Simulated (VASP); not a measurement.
Input of a VASP 6.6.1 run:

File POSCAR:

```
MoS2
1.0
    3.1709589632      0.0000000000      0.0000000000
   -1.5854794816      2.7461310165      0.0000000000
    0.0000000000      0.0000000000      6.8100136477
Mo S
1 2
Direct
    0.0000000000      0.0000000000      0.0000000000
    0.3333333333      0.6666666667      0.2285282841
    0.3333333333      0.6666666667      0.7714717159
```

The input INCAR.step1:

```
SYSTEM = MoS2
PREC     = Accurate       ! precision mode
ENCUT    = 400            ! plane-wave cutoff, eV
EDIFF    = 1E-5           ! SCF threshold, eV
ISMEAR   = 0              ! smearing method
SIGMA    = 0.01           ! smearing width, eV
LREAL    = .FALSE.        ! projectors in reciprocal space
LASPH    = .TRUE.         ! aspherical terms in the spheres
NELM     = 120            ! most SCF steps
ALGO     = Normal         ! electronic algorithm
ISIF     = 2              ! what is computed and relaxed
LWAVE    = .TRUE.         ! write WAVECAR
LCHARG   = .FALSE.        ! write CHGCAR
GGA      = PE             ! functional
NBANDS   = 20             ! bands
GGA_COMPAT= .FALSE.
```

The input INCAR.step2:

```
SYSTEM = MoS2
PREC     = Accurate       ! precision mode
ENCUT    = 400            ! plane-wave cutoff, eV
EDIFF    = 1E-6           ! SCF threshold, eV
ISMEAR   = 0              ! smearing method
SIGMA    = 0.01           ! smearing width, eV
LREAL    = .FALSE.        ! projectors in reciprocal space
LASPH    = .TRUE.         ! aspherical terms in the spheres
NELM     = 120            ! most SCF steps
ALGO     = Normal         ! electronic algorithm
ISIF     = 2              ! what is computed and relaxed
LWAVE    = .FALSE.        ! write WAVECAR
LCHARG   = .FALSE.        ! write CHGCAR
GGA      = PE             ! functional
LHFCALC  = .TRUE.         ! exact exchange
HFSCREEN = 0.2079         ! screening, 1/A
PRECFOCK = Normal       
ISTART   = 1            
NBANDS   = 20             ! bands
GGA_COMPAT= .FALSE.
```

The input KPOINTS:

```
Automatic mesh
0
G
  6 6 4
  0 0 0
```

Potentials or basis: VASP PAW PBE potentials, release 64 (Mo_sv, S).

The run is started by

```bash
$ cat potpaw_PBE.64/Mo_sv/POTCAR potpaw_PBE.64/S/POTCAR > POTCAR
$ cp INCAR.step1 INCAR
$ mpirun -np 1 vasp_std > vasp.out
$ cp INCAR.step2 INCAR
$ mpirun -np 1 vasp_std > vasp.out
```

**Question.** Estimate the band gap on the k mesh.

**Answer.** 1.78 eV (least direct gap 2.15 eV).

**Question.** Estimate the pressure.

**Answer.** -2.6 GPa.

Forces in eV/Å, atoms in the order of the input:
```
Mo   0.000  0.000  0.000
S    0.000  0.000 -0.408
S    0.000  0.000  0.408
```

Caveat: the PAW data sets were made with another functional, which shifts forces and pressure a little; this functional lacks dispersion, which binds layers or chains, so the pressure and a relaxed spacing across them are unreliable. A k mesh can miss the band edges.

Timing: a run of the HSE06 single point behind this (3 atoms in its input) needed 31 min of wall time on one MPI rank of AMD EPYC 9R45 (Zen 5). The host was shared with other jobs.
